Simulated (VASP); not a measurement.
Lu2Tl: single point with PBEsol

The system is Lu2Tl.

```
Lu Tl
1.0
     2.59963    4.50270    0.00000
    -2.59963    4.50270    0.00000
     0.00000    0.00000    6.53805
Lu Tl
4 2
Direct
  0.00000 0.00000 0.00000
  0.00000 0.00000 0.50000
  0.33333 0.33333 0.75000
  0.66667 0.66667 0.25000
  0.33333 0.33333 0.25000
  0.66667 0.66667 0.75000
```

```json
{
  "Program": "VASP 6.6.1",
  "Task": "single point",
  "Functional": "PBEsol",
  "Potentials or basis": "VASP PAW PBE potentials, release 64 (Lu, Tl_d)",
  "Cutoff": "600 eV",
  "k mesh": "4 × 4 × 3",
  "Occupations": "fermi-dirac, width 0.1 eV",
  "Spin": "no spin polarisation"
}
```

| Item | Value |
| --- | --- |
| Pressure | 0.2 GPa |
| Band gap on the k mesh | zero (bands 63 and 64 overlap by 0.36 eV) |

Levels at points of the mesh, in eV from the Fermi level:
```tsv
k point	band 60	band 61	band 62	band 63	band 64	band 65	band 66	band 67
(0.00, 0.00, 0.00)	-1.11	-0.82	-0.82	-0.13	-0.13	0.03	0.03	1.19
(0.50, 0.00, 0.00)	-1.48	-1.32	-0.94	-0.85	0.25	0.74	0.96	1.11
```

Wall time 2.9 min on 1 thread of Intel Xeon 8481C, with other jobs on the host, peak memory 0.34 GiB.

Caveat: the PAW data sets were made with another functional, which shifts forces and pressure a little; spin-orbit coupling is left out, which moves the levels of the heavy elements.
